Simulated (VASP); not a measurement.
# SiNi (Pnma) in VASP: single point with PBE

Aim: the single point of SiNi with PBE.

All numbers are computed with VASP 6.6.1; they aren't measurements. Logs are shortened: lines on timing, memory, paths and dates and some standing lists are left out, and cuts for length are marked.

### Step 1. The cell of the first run

The structure is orthorhombic, space group Pnma (No. 62). The conventional cell has a = 5.173 Å, b = 3.338 Å, c = 5.605 Å, α = 90.00°, β = 90.00°, γ = 90.00°. Si (site symmetry m) has 6 Ni at 2.28 to 2.40 Å and 2 Si at 2.66 Å within 3.0 Å. Ni (site symmetry m) has 6 Si at 2.28 to 2.40 Å and 4 Ni at 2.68 to 2.69 Å within 3.0 Å.

### Step 2. Single point, PBE

INCAR reads:

```
SYSTEM = SiNi
  PREC = Accurate
  ENCUT = 600
  EDIFF = 1E-6
  ISMEAR = 0
  SIGMA = 0.1
  LREAL = .False.
  LASPH = .True.
  NELM = 120
  ALGO = Normal
  ISIF = 2
  LWAVE = .False.
  LCHARG = .True.
  GGA = PE
  LELF = .True.
  LVHAR = .True.
  NBANDS = 38
  GGA_COMPAT = .False.
```

KPOINTS reads:

```
regular mesh
0
Gamma
  4 6 4
  0 0 0
```

POSCAR reads:

```
SiNi
1.0
    5.1731000000      0.0000000000      0.0000000000
    0.0000000000      3.3381000000      0.0000000000
    0.0000000000      0.0000000000      5.6049000000
Si Ni
4 4
Direct
    0.3212800000      0.7500000000      0.0825000000
    0.1787200000      0.2500000000      0.5825000000
    0.8212800000      0.7500000000      0.4175000000
    0.6787200000      0.2500000000      0.9175000000
    0.0077900000      0.2500000000      0.1875200000
    0.4922100000      0.7500000000      0.6875200000
    0.5077900000      0.2500000000      0.3124800000
    0.9922100000      0.7500000000      0.8124800000
```

Potentials or basis: VASP PAW PBE potentials, release 64 (Si, Ni).

Launch:

```console
> cat potpaw_PBE.64/Si/POTCAR potpaw_PBE.64/Ni/POTCAR > POTCAR
> mpirun -np 1 vasp_std > vasp.out
```

OUTCAR:

```text
SYSTEM = SiNi
   PREC = Accurate
   ENCUT = 600
   EDIFF = 1E-6
   ISMEAR = 0
   LREAL = .False.
   LASPH = .True.
   NELM = 120
   ISIF = 2
   GGA = PE

 ion  position               nearest neighbor table
   1  0.321  0.750  0.083-   8 2.28   7 2.32   7 2.32   6 2.38   5 2.40   5 2.40   4 2.66   4 2.66

   2  0.179  0.250  0.583-   7 2.28   8 2.32   8 2.32   5 2.38   6 2.40   6 2.40   3 2.66   3 2.66

   3  0.821  0.750  0.417-   6 2.28   5 2.32   5 2.32   8 2.38   7 2.40   7 2.40   2 2.66   2 2.66

   4  0.679  0.250  0.917-   5 2.28   6 2.32   6 2.32   7 2.38   8 2.40   8 2.40   1 2.66   1 2.66

   5  0.008  0.250  0.188-   4 2.28   3 2.32   3 2.32   2 2.38   1 2.40   1 2.40   7 2.68   7 2.68
                             8 2.69   8 2.69
   6  0.492  0.750  0.688-   3 2.28   4 2.32   4 2.32   1 2.38   2 2.40   2 2.40   8 2.68   8 2.68
                             7 2.69   7 2.69
   7  0.508  0.250  0.312-   2 2.28   1 2.32   1 2.32   4 2.38   3 2.40   3 2.40   5 2.68   5 2.68
                             6 2.69   6 2.69
   8  0.992  0.750  0.812-   1 2.28   2 2.32   2 2.32   3 2.38   4 2.40   4 2.40   6 2.68   6 2.68
                             5 2.69   5 2.69

  LATTYP: Found a simple orthorhombic cell.
 ALAT       =     3.3381000000
 B/A-ratio  =     1.5497139091
 C/A-ratio  =     1.6790689314

  Lattice vectors:

 A1 = (   0.0000000000,  -3.3381000000,   0.0000000000)
 A2 = (   5.1731000000,   0.0000000000,   0.0000000000)
 A3 = (   0.0000000000,   0.0000000000,   5.6049000000)

Analysis of symmetry for initial positions (statically):
=====================================================================
 Subroutine PRICEL returns:
 Original cell was already a primitive cell.

 Routine SETGRP: Setting up the symmetry group for a
 simple orthorhombic supercell.

 Subroutine GETGRP returns: Found  8 space group operations
 (whereof  2 operations were pure point group operations)
 out of a pool of  8 trial point group operations.

The static configuration has the point symmetry S_2 .
 The point group associated with its full space group is D_2h.

Analysis of symmetry for dynamics (positions and initial velocities):
=====================================================================
 Subroutine PRICEL returns:
 Original cell was already a primitive cell.

 Routine SETGRP: Setting up the symmetry group for a
 simple orthorhombic supercell.

 Subroutine GETGRP returns: Found  8 space group operations
 (whereof  2 operations were pure point group operations)
 out of a pool of  8 trial point group operations.

The dynamic configuration has the point symmetry S_2 .
 The point group associated with its full space group is D_2h.

 Subroutine INISYM returns: Found  8 space group operations
 (whereof  2 operations are pure point group operations),
 and found     1 'primitive' translations

----------------------------------------------------------------------------------------

                                     Primitive cell

  volume of cell :      96.7872

  direct lattice vectors                    reciprocal lattice vectors
     5.173100000  0.000000000  0.000000000     0.193307688  0.000000000  0.000000000
     0.000000000  3.338100000  0.000000000     0.000000000  0.299571613  0.000000000
     0.000000000  0.000000000  5.604900000     0.000000000  0.000000000  0.178415315

  length of vectors
     5.173100000  3.338100000  5.604900000     0.193307688  0.299571613  0.178415315

  position of ions in fractional coordinates (direct lattice)
     0.321280000  0.750000000  0.082500000
     0.178720000  0.250000000  0.582500000
     0.821280000  0.750000000  0.417500000
     0.678720000  0.250000000  0.917500000
     0.007790000  0.250000000  0.187520000
     0.492210000  0.750000000  0.687520000
     0.507790000  0.250000000  0.312480000
     0.992210000  0.750000000  0.812480000

  ion indices of the primitive-cell ions
   primitive index   ion index
                 1           1
                 2           2
                 3           3
                 4           4
                 5           5
                 6           6
                 7           7
                 8           8

----------------------------------------------------------------------------------------

 KPOINTS: regular mesh

Automatic generation of k-mesh.
 Grid dimensions read from file:
 generate k-points for:    4    6    4

 Generating k-lattice:

  Cartesian coordinates                     Fractional coordinates (reciprocal lattice)
     0.048326922  0.000000000  0.000000000     0.250000000  0.000000000  0.000000000
     0.000000000  0.049928602  0.000000000     0.000000000  0.166666667  0.000000000
     0.000000000  0.000000000  0.044603829     0.000000000  0.000000000  0.250000000

  Length of vectors
     0.048326922  0.049928602  0.044603829

  Shift w.r.t. Gamma in fractional coordinates (k-lattice)
     0.000000000  0.000000000  0.000000000

 Subroutine IBZKPT returns following result:
 ===========================================

 Found     36 irreducible k-points:

 Following reciprocal coordinates:
            Coordinates               Weight
  0.000000  0.000000  0.000000      1.000000
  0.250000  0.000000  0.000000      2.000000
  0.500000  0.000000  0.000000      1.000000
  0.000000  0.166667  0.000000      2.000000
  0.250000  0.166667  0.000000      4.000000
  0.500000  0.166667  0.000000      2.000000
[... 16 lines left out ...]
  0.250000  0.500000  0.250000      4.000000
  0.500000  0.500000  0.250000      2.000000
 [... further k-points ...]
   k-points           NKPTS =     36   k-points in BZ     NKDIM =     36   number of bands    NBANDS=     38
   number of dos      NEDOS =    301   number of ions     NIONS =      8
   total plane-waves  NPLWV =  56448
   dimension x,y,z NGX =    42 NGY =   28 NGZ =   48
   dimension x,y,z NGXF=    84 NGYF=   56 NGZF=   96
   ions per type =               4   4
   NGX,Y,Z   is equivalent  to a cutoff of  13.50, 13.94, 14.24 a.u.
   NGXF,Y,Z  is equivalent  to a cutoff of  26.99, 27.89, 28.47 a.u.
 SYSTEM =  SiNi
   PREC   = accura    normal or accurate (medium, high low for compatibility)
   ISTART =      0    job   : 0-new  1-cont  2-samecut
   ICHARG =      2    charge: 1-file 2-atom 10-const
   ISPIN  =      1    spin polarized calculation?
   LNONCOLLINEAR =      F non collinear calculations
   LSORBIT =      F    spin-orbit coupling
   LASPH  =      T    aspherical Exc in radial PAW
   ENCUT  =  600.0 eV  44.10 Ry    6.64 a.u.  10.33  6.67 11.19*2*pi/ulx,y,z
   NELM   =    120;   NELMIN=  2; NELMDL= -5     # of ELM steps
   EDIFF  = 0.1E-05   stopping-criterion for ELM
   LREAL  =      F    real-space projection
   EDIFFG = 0.1E-04   stopping-criterion for IOM
   NSW    =      0    number of steps for IOM
   IBRION =     -1    ionic relax: 0-MD 1-quasi-New 2-CG
   NFREE  =      0    steps in history (QN), initial steepest desc. (CG)
   ISIF   =      2    stress and relaxation
   ISYM   =      2    0-nonsym 1-usesym 2-fastsym
   POTIM  = 0.5000    time-step for ionic-motion
   TEBEG  =    0.0;   TEEND  =   0.0 temperature during run
   PSTRESS=    0.0 pullay stress
   NELECT =      56.0000    total number of electrons
   NUPDOWN=      -1.0000    fix difference up-down
   EMIN   =  10.00;   EMAX   =-10.00  energy-range for DOS
   EFERMI =   0.00;   METHOD = LEGACY
   ISMEAR =     0;   SIGMA  =   0.10  broadening in eV -4-tet -1-fermi 0-gaus
   EFERMI_NEDOS =   21; number of points for ismear=-14 and -15
   IALGO  =     38    algorithm
   IMIX   =      4    mixing-type and parameters
     AMIX     =   0.40;   BMIX     =  1.00
     AMIX_MAG =   1.60;   BMIX_MAG =  1.00
  volume/ion in A,a.u.               =      12.10        81.64
  Fermi-wavevector in a.u.,A,eV,Ry     =   1.364158  2.577886 25.319466  1.860928
  Thomas-Fermi vector in A             =   2.490499
   LORBIT       =      0    0 simple, 1 ext, 2 COOP (PROOUT), +10 PAW based schemes
   GGA     = PE    functional components
   LHFCALC =     F    Hartree Fock is set to
   AEXX    =    0.0000 exact exchange contribution
   IVDW    =     0    specifies the selected vdW correction
   LEPSILON=     F    determine dielectric tensor
   LRPA    =     F    only Hartree local field effects (RPA)
 non-spin polarized calculation
 Gauss-broadening in eV      SIGMA  =   0.10
  energy-cutoff  :      600.00
  volume of cell :       96.79
 maximum number of plane-waves:      3260
 NGX is ok and might be reduce to    42

 number of electron      56.0000001 magnetization

 Free energy of the ion-electron system (eV)
  ---------------------------------------------------
  ext. energy  EPLUGINS =         0.00000000
  ---------------------------------------------------
  free energy    TOTEN  =       -47.63412116 eV

  energy without entropy =      -47.62865485  energy(sigma->0) =      -47.63138800

 E-fermi :  10.3686     XC(G=0): -12.2173

 val. band max:       10.2735625957   @ k =   0.2500   0.0000   0.5000
 cond. band min:      10.4560498023   @ k =   0.0000   0.3333   0.0000
 fundamental gap:      0.1824872066
 Fermi energy:        10.3685557480

 k-point     1 :       0.0000    0.0000    0.0000
  band No.  band energies     occupation
      1      -2.5625      2.00000
      2       0.7429      2.00000
      3       2.1003      2.00000
      4       2.5970      2.00000
      5       3.9256      2.00000
      6       4.3992      2.00000
[... 30 lines left out ...]
     37      16.8621      0.00000
     38      17.1799      0.00000

 k-point     2 :       0.2500    0.0000    0.0000
  band No.  band energies     occupation
      1      -2.2315      2.00000
      2       0.0601      2.00000
      3       2.1127      2.00000
      4       2.2993      2.00000
      5       3.9980      2.00000
      6       5.0170      2.00000
[... 30 lines left out ...]
     37      15.7372      0.00000
     38      16.8577      0.00000
[... 859 lines left out ...]
     37      16.8593      0.00000
     38      16.8593      0.00000

 k-point    24 :       0.5000    0.5000    0.2500
  band No.  band energies     occupation
      1       1.6925      2.00000
      2       1.6925      2.00000
      3       1.6925      2.00000
      4       1.6925      2.00000
      5       4.4354      2.00000
      6       4.4354      2.00000
[... 30 lines left out ...]
     37      16.7285      0.00000
     38      16.7285      0.00000

 [... further k-points ...]
[... 5 lines left out ...]
  --------------------------------------------------------------------------------------
  -------------------------------------------------------------------------------------
  Total        1.8163748      0.3666234      0.9185733      0.0000000      0.0000000      0.0000000
  in kB       30.0675446      6.0689372     15.2056968      0.0000000      0.0000000      0.0000000
  external PRESSURE =      17.1140595 kB  Pullay stress =       0.0000000 kB

 VOLUME and BASIS-vectors are now :
 -----------------------------------------------------------------------------
  energy-cutoff  :      600.00
  volume of cell :       96.79
      direct lattice vectors                 reciprocal lattice vectors
     5.173100000  0.000000000  0.000000000     0.193307688  0.000000000  0.000000000
     0.000000000  3.338100000  0.000000000     0.000000000  0.299571613  0.000000000
     0.000000000  0.000000000  5.604900000     0.000000000  0.000000000  0.178415315

 POSITION                                       TOTAL-FORCE (eV/Angst)
 -----------------------------------------------------------------------------------
      1.66201      2.50357      0.46240         0.009952     -0.000000      0.012980
      0.92454      0.83452      3.26485        -0.009952     -0.000000      0.012980
      4.24856      2.50357      2.34005         0.009952      0.000000     -0.012980
      3.51109      0.83452      5.14250        -0.009952      0.000000     -0.012980
      0.04030      0.83452      1.05103         0.028944      0.000000      0.010350
      2.54625      2.50357      3.85348        -0.028944      0.000000      0.010350
      2.62685      0.83452      1.75142         0.028944      0.000000     -0.010350
      5.13280      2.50357      4.55387        -0.028944      0.000000     -0.010350
 -----------------------------------------------------------------------------------
    total drift:                                0.000000      0.000000     -0.000000

  FREE ENERGIE OF THE ION-ELECTRON SYSTEM (eV)
  ---------------------------------------------------
  free  energy   TOTEN  =       -47.6341211569 eV

  energy  without entropy=      -47.6286548491  energy(sigma->0) =      -47.63138800
```

Wall time 2.7 min (1 thread of Intel Xeon (Emerald Rapids), shared host); peak memory 0.29 GiB.

What came out:

- Free energy: -47.6341 eV
- Pressure: 1.7 GPa
- Largest force: 0.031 eV/Å
- Band gap on the k mesh: zero (bands 28 and 29 overlap by 1.59 eV)

Forces in eV/Å, atoms in the order of the input:
```
Si   0.010  0.000  0.013
Si  -0.010  0.000  0.013
Si   0.010  0.000 -0.013
Si  -0.010  0.000 -0.013
Ni   0.029  0.000  0.010
Ni  -0.029  0.000  0.010
Ni   0.029  0.000 -0.010
Ni  -0.029  0.000 -0.010
```

Levels at points of the mesh, in eV from the Fermi level:
| k point | band 24 | band 25 | band 26 | band 27 | band 28 | band 29 | band 30 | band 31 | band 32 | band 33 |
| --- | --- | --- | --- | --- | --- | --- | --- | --- | --- | --- |
| (0.00, 0.00, 0.00) | -1.88 | -1.79 | -1.09 | -0.91 | -0.90 | 0.63 | 1.29 | 3.45 | 4.12 | 4.25 |
| (0.50, 0.00, 0.00) | -1.92 | -1.78 | -1.78 | 1.01 | 1.01 | 1.26 | 1.26 | 3.84 | 3.84 | 4.58 |
| (0.00, 0.50, 0.00) | -2.02 | -1.80 | -1.80 | -1.35 | -1.35 | -0.54 | -0.54 | 2.05 | 2.05 | 2.60 |
| (0.50, 0.50, 0.00) | -1.96 | -1.62 | -1.62 | -1.62 | -1.62 | 0.55 | 0.55 | 0.55 | 0.55 | 4.28 |
| (0.00, 0.00, 0.50) | -2.00 | -1.41 | -1.41 | -0.20 | -0.20 | 1.12 | 1.12 | 3.34 | 3.34 | 4.51 |
| (0.50, 0.00, 0.50) | -2.03 | -1.01 | -1.01 | 0.76 | 0.76 | 2.46 | 2.46 | 2.90 | 2.90 | 2.97 |
| (0.00, 0.50, 0.50) | -1.90 | -1.88 | -1.88 | -1.63 | -1.63 | 0.20 | 0.20 | 1.37 | 1.37 | 2.43 |
| (0.50, 0.50, 0.50) | -2.09 | -1.79 | -1.79 | -1.79 | -1.79 | 2.61 | 2.61 | 2.61 | 2.61 | 3.56 |

The gap in the log of VASP goes by the Fermi energy; the results here count the filled bands.